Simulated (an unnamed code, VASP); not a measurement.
# Hg: VASP beside the unnamed code

```
Hg
1.0
     3.44303    0.00000    0.00000
    -1.72151    2.98175    0.00000
     0.00000    0.00000    5.01098
Hg
2
Direct
  0.66667 0.33333 0.75000
  0.33333 0.66667 0.25000
```

Alike in both runs: task single point; functional PBE; dispersion D3(BJ); k mesh 18 × 18 × 10; occupations gaussian, width 0.15 eV; no spin polarisation.

|  | VASP | unnamed code |
| --- | --- | --- |
| version | VASP 6.6.1 | unnamed code |
| potentials or method | VASP PAW PBE potentials, release 64 (Hg) | scalar-relativistic, plane waves, PAW |
| plane-wave cutoff (eV) | 520 | 420 |
| valence electrons in the cell | 24 | 40 |

```tsv
	VASP	unnamed code	unnamed code less VASP
gap on the k mesh at the Fermi level (eV)	none	none	-
pressure (GPa)	0.2	0.0	-0.23
traceless stress, the component that is largest in VASP (GPa)	0.40	0.32	-0.079
```

A gap of «none» marks a metal or a gap that the smearing closes. VASP's potentials hold 24 valence electrons a cell and the unnamed code's 40, so a difference there can come from the potentials and not from the codes.

Neither program's run includes spin-orbit coupling.

How long it took:

|  | VASP | unnamed code |
| --- | --- | --- |
| wall time | not given | 9.1 s |
| run on | 1 core | 1 thread |
| processor | Intel Xeon 6975P-C (Granite Rapids) | Arm Neoverse V1 |
| launch command | `mpirun -np 1 vasp_std > vasp.out` | `dft run input.yaml --threads 1 --pin off --max-ram 2048MiB --backend cpu --events-out ev --progress --plain --runs-dir out` |

Each run was timed once on a host shared with other jobs, which can slow it. A run may also have computed things that aren't shown. The unnamed code was a development build. These times show the scale of the cost.
